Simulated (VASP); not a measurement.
# Pb (Fm-3m) in VASP: further runs

The runs below take Pb through single point, with PBE.

Everything below comes from runs of VASP 6.6.1. Logs are shortened: lines on timing, memory, paths and dates and some standing lists are left out, and cuts for length are marked.

## Step 1: The cell of the first run

Symmetry: Fm-3m, No. 225, cubic system. Conventional cell: a = 4.885 Å, b = 4.885 Å, c = 4.885 Å, α = 90.00°, β = 90.00°, γ = 90.00°. Pb (site symmetry m-3m) has 12 Pb at 3.45 Å within 4.5 Å.

## Step 2: Single point, PBE (29.15 Å³/atom)

INCAR reads:

```
SYSTEM = Pb
  PREC = Accurate
  ENCUT = 500
  EDIFF = 1E-6
  ISMEAR = 0
  SIGMA = 0.1
  LREAL = .FALSE.
  LASPH = .TRUE.
  NELM = 120
  ALGO = Normal
  ISIF = 2
  LWAVE = .FALSE.
  LCHARG = .FALSE.
  GGA = PE
  NBANDS = 13
  GGA_COMPAT = .FALSE.
```

KPOINTS reads:

```
Automatic mesh
0
G
  14 14 14
  0 0 0
```

POSCAR reads:

```
Pb
1.0
    0.0000000000      2.4425617489      2.4425617489
    2.4425617489      0.0000000000      2.4425617489
    2.4425617489      2.4425617489      0.0000000000
Pb
1
Direct
    0.0000000000      0.0000000000      0.0000000000
```

Potentials or basis: VASP PAW PBE potentials, release 64 (Pb_d).

Launch:

```console
cat potpaw_PBE.64/Pb_d/POTCAR > POTCAR
mpirun -np 1 vasp_std > vasp.out
```

OUTCAR:

```text
SYSTEM = Pb
   PREC = Accurate
   ENCUT = 500
   EDIFF = 1E-6
   ISMEAR = 0
   LREAL = .FALSE.
   LASPH = .TRUE.
   NELM = 120
   ISIF = 2
   GGA = PE

 ion  position               nearest neighbor table
   1  0.000  0.000  0.000-

  LATTYP: Found a face centered cubic cell.
 ALAT       =     4.8851234978

  Lattice vectors:

 A1 = (   0.0000000000,   2.4425617489,   2.4425617489)
 A2 = (   2.4425617489,   0.0000000000,   2.4425617489)
 A3 = (   2.4425617489,   2.4425617489,   0.0000000000)

Analysis of symmetry for initial positions (statically):
=====================================================================
 Subroutine PRICEL returns:
 Original cell was already a primitive cell.

 Routine SETGRP: Setting up the symmetry group for a
 face centered cubic supercell.

 Subroutine GETGRP returns: Found 48 space group operations
 (whereof 48 operations were pure point group operations)
 out of a pool of 48 trial point group operations.

The static configuration has the point symmetry O_h .

Analysis of symmetry for dynamics (positions and initial velocities):
=====================================================================
 Subroutine PRICEL returns:
 Original cell was already a primitive cell.

 Routine SETGRP: Setting up the symmetry group for a
 face centered cubic supercell.

 Subroutine GETGRP returns: Found 48 space group operations
 (whereof 48 operations were pure point group operations)
 out of a pool of 48 trial point group operations.

The dynamic configuration has the point symmetry O_h .

 Subroutine INISYM returns: Found 48 space group operations
 (whereof 48 operations are pure point group operations),
 and found     1 'primitive' translations

----------------------------------------------------------------------------------------

                                     Primitive cell

  volume of cell :      29.1452

  direct lattice vectors                    reciprocal lattice vectors
     0.000000000  2.442561749  2.442561749    -0.204703116  0.204703116  0.204703116
     2.442561749  0.000000000  2.442561749     0.204703116 -0.204703116  0.204703116
     2.442561749  2.442561749  0.000000000     0.204703116  0.204703116 -0.204703116

  length of vectors
     3.454303952  3.454303952  3.454303952     0.354556197  0.354556197  0.354556197

  position of ions in fractional coordinates (direct lattice)
     0.000000000  0.000000000  0.000000000

  ion indices of the primitive-cell ions
   primitive index   ion index
                 1           1

----------------------------------------------------------------------------------------

 KPOINTS: Automatic mesh

Automatic generation of k-mesh.
 Grid dimensions read from file:
 generate k-points for:   14   14   14

 Generating k-lattice:

  Cartesian coordinates                     Fractional coordinates (reciprocal lattice)
    -0.014621651  0.014621651  0.014621651     0.071428571  0.000000000  0.000000000
     0.014621651 -0.014621651  0.014621651     0.000000000  0.071428571  0.000000000
     0.014621651  0.014621651 -0.014621651     0.000000000  0.000000000  0.071428571

  Length of vectors
     0.025325443  0.025325443  0.025325443

  Shift w.r.t. Gamma in fractional coordinates (k-lattice)
     0.000000000  0.000000000  0.000000000

 Subroutine IBZKPT returns following result:
 ===========================================

 Found    104 irreducible k-points:

 Following reciprocal coordinates:
            Coordinates               Weight
  0.000000  0.000000  0.000000      1.000000
  0.071429  0.000000  0.000000      8.000000
  0.142857  0.000000  0.000000      8.000000
  0.214286  0.000000  0.000000      8.000000
  0.285714  0.000000  0.000000      8.000000
  0.357143  0.000000  0.000000      8.000000
[... 16 lines left out ...]
  0.214286  0.142857  0.000000     24.000000
  0.285714  0.142857  0.000000     24.000000
 [... further k-points ...]
   k-points           NKPTS =    104   k-points in BZ     NKDIM =    104   number of bands    NBANDS=     13
   number of dos      NEDOS =    301   number of ions     NIONS =      1
   total plane-waves  NPLWV =  21952
   dimension x,y,z NGX =    28 NGY =   28 NGZ =   28
   dimension x,y,z NGXF=    56 NGYF=   56 NGZF=   56
   ions per type =               1
   NGX,Y,Z   is equivalent  to a cutoff of  13.48, 13.48, 13.48 a.u.
   NGXF,Y,Z  is equivalent  to a cutoff of  26.95, 26.95, 26.95 a.u.
 SYSTEM =  Pb
   PREC   = accura    normal or accurate (medium, high low for compatibility)
   ISTART =      0    job   : 0-new  1-cont  2-samecut
   ICHARG =      2    charge: 1-file 2-atom 10-const
   ISPIN  =      1    spin polarized calculation?
   LNONCOLLINEAR =      F non collinear calculations
   LSORBIT =      F    spin-orbit coupling
   LASPH  =      T    aspherical Exc in radial PAW
   ENCUT  =  500.0 eV  36.75 Ry    6.06 a.u.   6.30  6.30  6.30*2*pi/ulx,y,z
   NELM   =    120;   NELMIN=  2; NELMDL= -5     # of ELM steps
   EDIFF  = 0.1E-05   stopping-criterion for ELM
   LREAL  =      F    real-space projection
   EDIFFG = 0.1E-04   stopping-criterion for IOM
   NSW    =      0    number of steps for IOM
   IBRION =     -1    ionic relax: 0-MD 1-quasi-New 2-CG
   NFREE  =      0    steps in history (QN), initial steepest desc. (CG)
   ISIF   =      2    stress and relaxation
   ISYM   =      2    0-nonsym 1-usesym 2-fastsym
   POTIM  = 0.5000    time-step for ionic-motion
   TEBEG  =    0.0;   TEEND  =   0.0 temperature during run
   PSTRESS=    0.0 pullay stress
   NELECT =      14.0000    total number of electrons
   NUPDOWN=      -1.0000    fix difference up-down
   EMIN   =  10.00;   EMAX   =-10.00  energy-range for DOS
   EFERMI =   0.00;   METHOD = LEGACY
   ISMEAR =     0;   SIGMA  =   0.10  broadening in eV -4-tet -1-fermi 0-gaus
   EFERMI_NEDOS =   21; number of points for ismear=-14 and -15
   IALGO  =     38    algorithm
   IMIX   =      4    mixing-type and parameters
     AMIX     =   0.40;   BMIX     =  1.00
     AMIX_MAG =   1.60;   BMIX_MAG =  1.00
  volume/ion in A,a.u.               =      29.15       196.68
  Fermi-wavevector in a.u.,A,eV,Ry     =   1.282120  2.422855 22.365683  1.643831
  Thomas-Fermi vector in A             =   2.414450
   LORBIT       =      0    0 simple, 1 ext, 2 COOP (PROOUT), +10 PAW based schemes
   GGA     = PE    functional components
   LHFCALC =     F    Hartree Fock is set to
   AEXX    =    0.0000 exact exchange contribution
   IVDW    =     0    specifies the selected vdW correction
   LEPSILON=     F    determine dielectric tensor
   LRPA    =     F    only Hartree local field effects (RPA)
 non-spin polarized calculation
 Gauss-broadening in eV      SIGMA  =   0.10
  energy-cutoff  :      500.00
  volume of cell :       29.15
 maximum number of plane-waves:       757
 NGX is ok and might be reduce to    28

 number of electron      13.9999999 magnetization

 Free energy of the ion-electron system (eV)
  ---------------------------------------------------
  ext. energy  EPLUGINS =         0.00000000
  ---------------------------------------------------
  free energy    TOTEN  =        -3.53045489 eV

  energy without entropy =       -3.52849448  energy(sigma->0) =       -3.52947468

 E-fermi :   7.7944     XC(G=0): -10.3763

 val. band max:        7.7720065341   @ k =  -0.2857   0.2857   0.0714
 cond. band min:       7.8434578583   @ k =   0.3571   0.2143   0.0000
 fundamental gap:      0.0714513241
 Fermi energy:         7.7944060708

 k-point     1 :       0.0000    0.0000    0.0000
  band No.  band energies     occupation
      1      -9.3683      2.00000
      2      -9.3683      2.00000
      3      -9.3683      2.00000
      4      -9.2102      2.00000
      5      -9.2102      2.00000
      6      -4.2949      2.00000
      7      15.4706      0.00000
      8      15.4706      0.00000
      9      15.4706      0.00000
     10      17.5195      0.00000
     11      19.5833      0.00000
     12      20.5179      0.00000
     13      20.5179      0.00000

 k-point     2 :       0.0714    0.0000    0.0000
  band No.  band energies     occupation
      1      -9.3687      2.00000
      2      -9.3600      2.00000
      3      -9.3600      2.00000
      4      -9.2108      2.00000
      5      -9.2108      2.00000
      6      -4.1925      2.00000
      7      14.2299      0.00000
      8      15.3414      0.00000
      9      15.3414      0.00000
     10      17.3243      0.00000
     11      20.0672      0.00000
     12      20.7464      0.00000
     13      20.7464      0.00000

 k-point     3 :       0.1429    0.0000    0.0000
  band No.  band energies     occupation
      1      -9.3707      2.00000
      2      -9.3411      2.00000
      3      -9.3411      2.00000
      4      -9.2081      2.00000
      5      -9.2081      2.00000
      6      -3.8846      2.00000
      7      11.9783      0.00000
      8      15.0129      0.00000
      9      15.0129      0.00000
     10      17.0975      0.00000
     11      20.6868      0.00000
     12      21.2266      0.00000
     13      21.2932      0.00000
[... 305 lines left out ...]
 k-point    23 :       0.2143    0.1429    0.0000
  band No.  band energies     occupation
      1      -9.4146      2.00000
      2      -9.2891      2.00000
      3      -9.2808      2.00000
      4      -9.2550      2.00000
      5      -9.1668      2.00000
      6      -3.3725      2.00000
      7      11.2081      0.00000
      8      13.0742      0.00000
      9      13.4384      0.00000
     10      16.4733      0.00000
     11      17.4921      0.00000
     12      22.2946      0.00000
     13      23.0722      0.00000

 k-point    24 :       0.2857    0.1429    0.0000
  band No.  band energies     occupation
      1      -9.4159      2.00000
      2      -9.3041      2.00000
      3      -9.2719      2.00000
      4      -9.2259      2.00000
      5      -9.1330      2.00000
      6      -2.7958      2.00000
      7       9.0800      0.00000
      8      12.6382      0.00000
      9      12.9379      0.00000
     10      16.2711      0.00000
     11      17.9520      0.00000
     12      21.9027      0.00000
     13      22.3576      0.00000

 [... further k-points ...]

------------------------ aborting loop because EDIFF is reached ----------------------------------------

  FORCE on cell =-STRESS in cart. coord.  units (eV):
  Direction    XX          YY          ZZ          XY          YZ          ZX
  --------------------------------------------------------------------------------------
  -------------------------------------------------------------------------------------
  Total        0.8390480      0.8390480      0.8390480     -0.0000000     -0.0000000      0.0000000
  in kB       46.1243996     46.1243996     46.1243996     -0.0000000     -0.0000000      0.0000000
  external PRESSURE =      46.1243996 kB  Pullay stress =       0.0000000 kB

 VOLUME and BASIS-vectors are now :
 -----------------------------------------------------------------------------
  energy-cutoff  :      500.00
  volume of cell :       29.15
      direct lattice vectors                 reciprocal lattice vectors
     0.000000000  2.442561749  2.442561749    -0.204703116  0.204703116  0.204703116
     2.442561749  0.000000000  2.442561749     0.204703116 -0.204703116  0.204703116
     2.442561749  2.442561749  0.000000000     0.204703116  0.204703116 -0.204703116

 POSITION                                       TOTAL-FORCE (eV/Angst)
 -----------------------------------------------------------------------------------
      0.00000      0.00000      0.00000         0.000000      0.000000     -0.000000
 -----------------------------------------------------------------------------------
    total drift:                               -0.000000     -0.000000     -0.000000

  FREE ENERGIE OF THE ION-ELECTRON SYSTEM (eV)
  ---------------------------------------------------
  free  energy   TOTEN  =        -3.5304548884 eV

  energy  without entropy=       -3.5284944780  energy(sigma->0) =       -3.52947468
```

Run time: 23 s. Hardware: 1 thread of Intel Xeon (Emerald Rapids), shared host; peak memory 0.18 GiB.

What came out:

```
Free energy            : -3.5305 eV
Pressure               : 4.6 GPa
Band gap on the k mesh : zero (bands 7 and 8 overlap by 9.37 eV)
```

Caveat: the cell stands under pressure; spin-orbit coupling is left out, which moves the levels of the heavy elements.

(Part 1 of 2 ends here.)

The gap in the log of VASP goes by the Fermi energy; the results here count the filled bands.